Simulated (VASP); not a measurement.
# P3W (P6/mmm) in VASP: single point with PBE

Aim: the single point of P3W with PBE.

Program: VASP 6.6.1. These are calculated values, not measurements. Logs are shortened: lines on timing, memory, paths and dates and some standing lists are left out, and cuts for length are marked.

### 1 The cell of the first run

It takes space group P6/mmm (No. 191, hexagonal). Conventional cell: a = 4.264 Å, b = 4.264 Å, c = 4.500 Å, α = 90.00°, β = 90.00°, γ = 120.00°. Within 3.0 Å of P (site symmetry 6/mmm) lie 2 W at 2.25 Å. P (site symmetry -6m2) has 9 P at 2.46 to 3.34 Å and 3 W at 2.46 Å within 3.4 Å. W (site symmetry 6/mmm) has 8 P at 2.25 to 2.46 Å within 3.0 Å.

### 2 Single point, PBE

Contents of INCAR:

```
ALGO     = Normal         # electronic algorithm
EDIFF    = 1E-6           # SCF threshold, eV
ENCUT    = 500            # plane-wave cutoff, eV
GGA      = PE             # functional
GGA_COMPAT= False        
ISIF     = 2              # what is computed and relaxed
ISMEAR   = 0              # smearing method
LASPH    = True           # aspherical terms in the spheres
LCHARG   = True           # write CHGCAR
LELF     = True           # ELF
LREAL    = False          # projectors in reciprocal space
LVHAR    = True         
LWAVE    = False          # write WAVECAR
NBANDS   = 22             # bands
NELM     = 120            # most SCF steps
PREC     = Accurate       # precision mode
SIGMA    = 0.1            # smearing width, eV
```

Contents of KPOINTS:

```
k-points
0
Gamma
  6 6 4
```

Contents of POSCAR:

```
P3W
1.0
    4.2641672817      0.0000000000      0.0000000000
   -2.1320836409      3.6928771920      0.0000000000
    0.0000000000      0.0000000000      4.5003860687
P W
3 1
Direct
    0.0000000000      0.0000000000      0.5000000000
    0.3333333333      0.6666666667      0.0000000000
    0.6666666667      0.3333333333      0.0000000000
    0.0000000000      0.0000000000      0.0000000000
```

Potentials or basis: VASP PAW PBE potentials, release 64 (P, W_sv).

Command:

```bash
cat potpaw_PBE.64/P/POTCAR potpaw_PBE.64/W_sv/POTCAR > POTCAR
mpirun -np 1 vasp_std > vasp.out
```

OUTCAR:

```text
EDIFF = 1E-6
   ENCUT = 500
   GGA = PE
   ISIF = 2
   ISMEAR = 0
   LASPH = True
   LREAL = False
   NELM = 120
   PREC = Accurate

 ion  position               nearest neighbor table
   1  0.000  0.000  0.500-   4 2.25   4 2.25
   2  0.333  0.667  0.000-   3 2.46   4 2.46   3 2.46   4 2.46   4 2.46   3 2.46
   3  0.667  0.333  0.000-   2 2.46   4 2.46   2 2.46   4 2.46   4 2.46   2 2.46
   4  0.000  0.000  0.000-   1 2.25   1 2.25   3 2.46   2 2.46   3 2.46   2 2.46   3 2.46   2 2.46

  LATTYP: Found a hexagonal cell.
 ALAT       =     4.2641672817
 C/A-ratio  =     1.0553962289

  Lattice vectors:

 A1 = (   4.2641672817,   0.0000000000,   0.0000000000)
 A2 = (  -2.1320836409,   3.6928771920,   0.0000000000)
 A3 = (   0.0000000000,   0.0000000000,   4.5003860687)

Analysis of symmetry for initial positions (statically):
=====================================================================
 Subroutine PRICEL returns:
 Original cell was already a primitive cell.

 Routine SETGRP: Setting up the symmetry group for a
 hexagonal supercell.

 Subroutine GETGRP returns: Found 24 space group operations
 (whereof 24 operations were pure point group operations)
 out of a pool of 24 trial point group operations.

The static configuration has the point symmetry D_6h.

Analysis of symmetry for dynamics (positions and initial velocities):
=====================================================================
 Subroutine PRICEL returns:
 Original cell was already a primitive cell.

 Routine SETGRP: Setting up the symmetry group for a
 hexagonal supercell.

 Subroutine GETGRP returns: Found 24 space group operations
 (whereof 24 operations were pure point group operations)
 out of a pool of 24 trial point group operations.

The dynamic configuration has the point symmetry D_6h.

 Subroutine INISYM returns: Found 24 space group operations
 (whereof 24 operations are pure point group operations),
 and found     1 'primitive' translations

----------------------------------------------------------------------------------------

                                     Primitive cell

  volume of cell :      70.8678

  direct lattice vectors                    reciprocal lattice vectors
     4.264167282  0.000000000  0.000000000     0.234512376  0.135395783  0.000000000
    -2.132083641  3.692877192  0.000000000     0.000000000  0.270791567  0.000000000
     0.000000000  0.000000000  4.500386069     0.000000000  0.000000000  0.222203159

  length of vectors
     4.264167282  4.264167282  4.500386069     0.270791567  0.270791567  0.222203159

  position of ions in fractional coordinates (direct lattice)
     0.000000000  0.000000000  0.500000000
     0.333333333  0.666666667  0.000000000
     0.666666667  0.333333333  0.000000000
     0.000000000  0.000000000  0.000000000

  ion indices of the primitive-cell ions
   primitive index   ion index
                 1           1
                 2           2
                 3           3
                 4           4

----------------------------------------------------------------------------------------

 KPOINTS: k-points

Automatic generation of k-mesh.
 Grid dimensions read from file:
 generate k-points for:    6    6    4

 Generating k-lattice:

  Cartesian coordinates                     Fractional coordinates (reciprocal lattice)
     0.039085396  0.022565964  0.000000000     0.166666667  0.000000000  0.000000000
     0.000000000  0.045131928  0.000000000     0.000000000  0.166666667  0.000000000
     0.000000000  0.000000000  0.055550790     0.000000000  0.000000000  0.250000000

  Length of vectors
     0.045131928  0.045131928  0.055550790

  Shift w.r.t. Gamma in fractional coordinates (k-lattice)
     0.000000000  0.000000000  0.000000000

 Subroutine IBZKPT returns following result:
 ===========================================

 Found     21 irreducible k-points:

 Following reciprocal coordinates:
            Coordinates               Weight
  0.000000  0.000000  0.000000      1.000000
  0.166667  0.000000  0.000000      6.000000
  0.333333  0.000000  0.000000      6.000000
  0.500000  0.000000  0.000000      3.000000
  0.166667  0.166667  0.000000      6.000000
  0.333333  0.166667  0.000000     12.000000
[... 13 lines left out ...]
  0.333333  0.166667  0.500000     12.000000
  0.333333  0.333333  0.500000      2.000000
   k-points           NKPTS =     21   k-points in BZ     NKDIM =     21   number of bands    NBANDS=     22
   number of dos      NEDOS =    301   number of ions     NIONS =      4
   total plane-waves  NPLWV =  36864
   dimension x,y,z NGX =    32 NGY =   32 NGZ =   36
   dimension x,y,z NGXF=    64 NGYF=   64 NGZF=   72
   ions per type =               3   1
   NGX,Y,Z   is equivalent  to a cutoff of  12.48, 12.48, 13.30 a.u.
   NGXF,Y,Z  is equivalent  to a cutoff of  24.95, 24.95, 26.60 a.u.
 SYSTEM =  unknown system
   PREC   = accura    normal or accurate (medium, high low for compatibility)
   ISTART =      0    job   : 0-new  1-cont  2-samecut
   ICHARG =      2    charge: 1-file 2-atom 10-const
   ISPIN  =      1    spin polarized calculation?
   LNONCOLLINEAR =      F non collinear calculations
   LSORBIT =      F    spin-orbit coupling
   LASPH  =      T    aspherical Exc in radial PAW
   ENCUT  =  500.0 eV  36.75 Ry    6.06 a.u.   7.77  7.77  8.21*2*pi/ulx,y,z
   NELM   =    120;   NELMIN=  2; NELMDL= -5     # of ELM steps
   EDIFF  = 0.1E-05   stopping-criterion for ELM
   LREAL  =      F    real-space projection
   EDIFFG = 0.1E-04   stopping-criterion for IOM
   NSW    =      0    number of steps for IOM
   IBRION =     -1    ionic relax: 0-MD 1-quasi-New 2-CG
   NFREE  =      0    steps in history (QN), initial steepest desc. (CG)
   ISIF   =      2    stress and relaxation
   ISYM   =      2    0-nonsym 1-usesym 2-fastsym
   POTIM  = 0.5000    time-step for ionic-motion
   TEBEG  =    0.0;   TEEND  =   0.0 temperature during run
   PSTRESS=    0.0 pullay stress
   NELECT =      29.0000    total number of electrons
   NUPDOWN=      -1.0000    fix difference up-down
   EMIN   =  10.00;   EMAX   =-10.00  energy-range for DOS
   EFERMI =   0.00;   METHOD = LEGACY
   ISMEAR =     0;   SIGMA  =   0.10  broadening in eV -4-tet -1-fermi 0-gaus
   EFERMI_NEDOS =   21; number of points for ismear=-14 and -15
   IALGO  =     38    algorithm
   IMIX   =      4    mixing-type and parameters
     AMIX     =   0.40;   BMIX     =  1.00
     AMIX_MAG =   1.60;   BMIX_MAG =  1.00
  volume/ion in A,a.u.               =      17.72       119.56
  Fermi-wavevector in a.u.,A,eV,Ry     =   1.215415  2.296801 20.098979  1.477233
  Thomas-Fermi vector in A             =   2.350803
   LORBIT       =      0    0 simple, 1 ext, 2 COOP (PROOUT), +10 PAW based schemes
   GGA     = PE    functional components
   LHFCALC =     F    Hartree Fock is set to
   AEXX    =    0.0000 exact exchange contribution
   IVDW    =     0    specifies the selected vdW correction
   LEPSILON=     F    determine dielectric tensor
   LRPA    =     F    only Hartree local field effects (RPA)
 non-spin polarized calculation
 Gauss-broadening in eV      SIGMA  =   0.10
  energy-cutoff  :      500.00
  volume of cell :       70.87
 maximum number of plane-waves:      1828
 NGX is ok and might be reduce to    32

 number of electron      28.9999998 magnetization

 Free energy of the ion-electron system (eV)
  ---------------------------------------------------
  ext. energy  EPLUGINS =         0.00000000
  ---------------------------------------------------
  free energy    TOTEN  =       -27.23633655 eV

  energy without entropy =      -27.22172345  energy(sigma->0) =      -27.22903000

 E-fermi :   7.5349     XC(G=0): -10.7027

 val. band max:        7.5233235198   @ k =   0.3333   0.1667   0.2500
 cond. band min:       7.5904717659   @ k =   0.3333   0.0000   0.0000
 fundamental gap:      0.0671482462
 Fermi energy:         7.5349355732

 k-point     1 :       0.0000    0.0000    0.0000
  band No.  band energies     occupation
      1     -66.3194      2.00000
      2     -30.8561      2.00000
      3     -30.6322      2.00000
      4     -30.6322      2.00000
      5      -7.0704      2.00000
      6      -3.2219      2.00000
[... 14 lines left out ...]
     21      12.5902      0.00000
     22      12.5902      0.00000

 k-point     2 :       0.1667    0.0000    0.0000
  band No.  band energies     occupation
      1     -66.3193      2.00000
      2     -30.8557      2.00000
      3     -30.6380      2.00000
      4     -30.6335      2.00000
      5      -6.7378      2.00000
      6      -3.2030      2.00000
[... 14 lines left out ...]
     21      13.1153      0.00000
     22      13.5486      0.00000

 k-point     3 :       0.3333    0.0000    0.0000
  band No.  band energies     occupation
      1     -66.3192      2.00000
      2     -30.8550      2.00000
      3     -30.6495      2.00000
      4     -30.6361      2.00000
      5      -5.8069      2.00000
      6      -3.3342      2.00000
[... 14 lines left out ...]
     21      14.2366      0.00000
     22      14.4235      0.00000

 k-point     4 :       0.5000    0.0000    0.0000
  band No.  band energies     occupation
      1     -66.3191      2.00000
      2     -30.8547      2.00000
      3     -30.6553      2.00000
      4     -30.6374      2.00000
      5      -4.4893      2.00000
      6      -4.4884      2.00000
[... 14 lines left out ...]
     21      13.5017      0.00000
     22      15.2619      0.00000

 k-point     5 :       0.1667    0.1667    0.0000
  band No.  band energies     occupation
      1     -66.3192      2.00000
      2     -30.8552      2.00000
      3     -30.6455      2.00000
      4     -30.6366      2.00000
      5      -6.1055      2.00000
      6      -3.2133      2.00000
[... 342 lines left out ...]
 k-point    19 :       0.1667    0.1667    0.5000
  band No.  band energies     occupation
      1     -66.3190      2.00000
      2     -30.8684      2.00000
      3     -30.6453      2.00000
      4     -30.6364      2.00000
      5      -5.7627      2.00000
      6      -2.4379      2.00000
[... 14 lines left out ...]
     21      14.3005      0.00000
     22      15.4389      0.00000

 k-point    20 :       0.3333    0.1667    0.5000
  band No.  band energies     occupation
      1     -66.3190      2.00000
      2     -30.8678      2.00000
      3     -30.6520      2.00000
      4     -30.6402      2.00000
      5      -4.6612      2.00000
      6      -3.3131      2.00000
[... 14 lines left out ...]
     21      14.2637      0.00000
     22      14.9605      0.00000

 k-point    21 :       0.3333    0.3333    0.5000
  band No.  band energies     occupation
      1     -66.3189      2.00000
      2     -30.8676      2.00000
      3     -30.6478      2.00000
      4     -30.6478      2.00000
      5      -3.8317      2.00000
      6      -3.8317      2.00000
[... 14 lines left out ...]
     21      12.6347      0.00000
     22      13.1154      0.00000

------------------------ aborting loop because EDIFF is reached ----------------------------------------

  FORCE on cell =-STRESS in cart. coord.  units (eV):
  Direction    XX          YY          ZZ          XY          YZ          ZX
  --------------------------------------------------------------------------------------
  -------------------------------------------------------------------------------------
  Total        6.9791202      6.9791202      8.5273027     -0.0000000     -0.0000000     -0.0000000
  in kB      157.7837932    157.7837932    192.7850663     -0.0000000     -0.0000000     -0.0000000
  external PRESSURE =     169.4508842 kB  Pullay stress =       0.0000000 kB

 VOLUME and BASIS-vectors are now :
 -----------------------------------------------------------------------------
  energy-cutoff  :      500.00
  volume of cell :       70.87
      direct lattice vectors                 reciprocal lattice vectors
     4.264167282  0.000000000  0.000000000     0.234512376  0.135395783  0.000000000
    -2.132083641  3.692877192  0.000000000     0.000000000  0.270791567  0.000000000
     0.000000000  0.000000000  4.500386069     0.000000000  0.000000000  0.222203159

 POSITION                                       TOTAL-FORCE (eV/Angst)
 -----------------------------------------------------------------------------------
      0.00000      0.00000      2.25019        -0.000000      0.000000      0.000000
     -0.00000      2.46192      0.00000         0.000000     -0.000000      0.000000
      2.13208      1.23096      0.00000        -0.000000      0.000000      0.000000
      0.00000      0.00000      0.00000        -0.000000      0.000000      0.000000
 -----------------------------------------------------------------------------------
    total drift:                                0.000000     -0.000000     -0.000000

  FREE ENERGIE OF THE ION-ELECTRON SYSTEM (eV)
  ---------------------------------------------------
  free  energy   TOTEN  =       -27.2363365526 eV

  energy  without entropy=      -27.2217234482  energy(sigma->0) =      -27.22903000
```

It took 24 s on 1 thread of Intel Xeon 8481C, shared host; peak memory 0.19 GiB.

What came out:

```
Free energy            : -27.2363 eV
Pressure               : 16.9 GPa
Band gap on the k mesh : zero (an odd number of electrons rules out a gap without spin polarisation)
```

Caveat: the cell stands under pressure; spin-orbit coupling is left out, which moves the levels of the heavy elements; an odd number of electrons without spin polarisation forces a metal; a magnetic or distorted state may lie lower.

The gap in the log of VASP goes by the Fermi energy; the results here count the filled bands.